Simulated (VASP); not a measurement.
# ZrAgO4: relaxation of cell and atoms with PBE

Crystal: ZrAgO4.

```xyz
6
Lattice="3.6665 0.0000 0.0000 0.0000 3.6665 0.0000 0.0000 0.0000 5.1930" Properties=species:S:1:pos:R:3 pbc="T T T"
Zr    0.0000    0.0000    0.0000
Ag    1.8333    1.8333    2.5965
O     1.8333    0.0000    1.2295
O     0.0000    1.8333    3.9636
O     1.8333    0.0000    3.9636
O     0.0000    1.8333    1.2295
```

```json
{"Program": "VASP 6.6.1", "Task": "relaxation of cell and atoms", "Functional": "PBE", "Potentials or basis": "VASP PAW PBE potentials, release 64 (Zr_sv, Ag, O)", "Cutoff": "600 eV", "k mesh": "10 × 10 × 8", "Occupations": "gaussian, width 0.1 eV", "Spin": "no spin polarisation", "Dipole correction": "no", "Further INCAR settings": "ALGO = Normal; EDIFF = 1e-06; IBRION = 2; EDIFFG = -0.01; NSW = 100; ISIF = 3"}
```

| Item | Value |
| --- | --- |
| Relaxed volume | 11.63 Å³/atom |
| Relaxed cell | a = 3.666 Å, b = 3.666 Å, c = 5.191 Å, α = 90.00°, β = 90.00°, γ = 90.00° |
| Space group after relaxing (to 0.1 Å) | P4/mmm (No. 123) |
| Energy gained by relaxing | 0.0 meV/atom |
| Ionic steps | 3 |
| Pressure after relaxing | 0.0 GPa |
| Band gap on the k mesh | zero (an odd number of electrons rules out a gap without spin polarisation) |

Stress tensor (GPa, compression positive):
```
 0.06  0.00  0.00
 0.00  0.06  0.00
 0.00  0.00 -0.02
```

Final structure:
```
Zr Ag O
1.0
     3.66585    0.00000    0.00000
     0.00000    3.66585    0.00000
     0.00000    0.00000    5.19110
Zr Ag O
1 1 4
Cartesian
  0.0000 0.0000 0.0000
  1.8329 1.8329 2.5955
  1.8329 0.0000 1.2289
  0.0000 1.8329 3.9622
  1.8329 0.0000 3.9622
  0.0000 1.8329 1.2289
```

Levels at points of the mesh, in eV from the Fermi level:
```
           k point  band 19  band 20  band 21  band 22  band 23  band 24  band 25  band 26  band 27  band 28
(0.00, 0.00, 0.00)    -1.23    -0.86    -0.85    -0.85    -0.21     0.54     0.54     3.55     3.88     5.35
(0.50, 0.00, 0.00)    -2.32    -1.58    -1.35    -1.02    -0.83     0.31     0.33     3.75     4.53     6.57
(0.50, 0.50, 0.00)    -2.49    -2.04    -0.47    -0.13    -0.08    -0.08     0.52     3.49     4.10     6.18
(0.00, 0.00, 0.50)    -1.45    -1.45    -1.07    -1.07     0.14     0.14     0.49     3.85     4.27     6.94
(0.50, 0.00, 0.50)    -2.41    -2.25    -1.80    -1.68    -1.58    -0.65    -0.28     4.02     4.84     6.51
(0.50, 0.50, 0.50)    -1.97    -1.83    -1.01    -1.01    -0.57    -0.40     0.77     4.28     4.37     5.89
```

Run time: 9.9 min on 1 thread of AMD EPYC (Zen 3), on a shared host, peak memory 0.35 GiB.

Caveat: an odd number of electrons without spin polarisation forces a metal; a magnetic or distorted state may lie lower.
